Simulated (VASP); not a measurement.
Crystal: TePt.

```
Pt Te
1.0
     0.00000    3.24504    3.24504
     3.24504    0.00000    3.24504
     3.24504    3.24504    0.00000
Pt Te
1 1
Direct
  0.00000 0.00000 0.00000
  0.25000 0.25000 0.25000
```

Base run:

```yaml
Program: VASP 6.6.1
Functional: r2SCAN
Potentials_or_basis: VASP PAW PBE potentials, release 64 (Pt, Te)
Cutoff: 550 eV
k_mesh: 7 × 7 × 7
Occupations: fermi-dirac, width 0.05 eV
Spin: no spin polarisation
Hubbard_terms: Pt d U = 5.0 eV
```

Its results: band gap on the k mesh zero (bands 8 and 9 overlap by 2.53 eV); pressure -13.3 GPa.

Problem. The run is repeated on the same cell with these changes: hubbard terms from Pt d U = 5.0 eV to Pt d U = 1.0 eV. What comes out?

Solution. Band gap on the k mesh zero (bands 8 and 9 overlap by 2.57 eV); pressure -12.6 GPa.

Caveats: the cell stands under tension; the PAW data sets were made with another functional, which shifts forces and pressure a little; spin-orbit coupling is left out, which moves the levels of the heavy elements; U without spin polarisation on a metal has little footing; the U is typed as a test and isn't derived for this compound.

Of two timed runs behind this (r2SCAN+U single point; inputs of 2 atoms), the shorter took 43 s of wall time and the longer 44 s, on one MPI rank of Intel Xeon 8481C. Launch command: `mpirun -np 1 vasp_std > vasp.out`. The hosts were shared, so the times are rough.
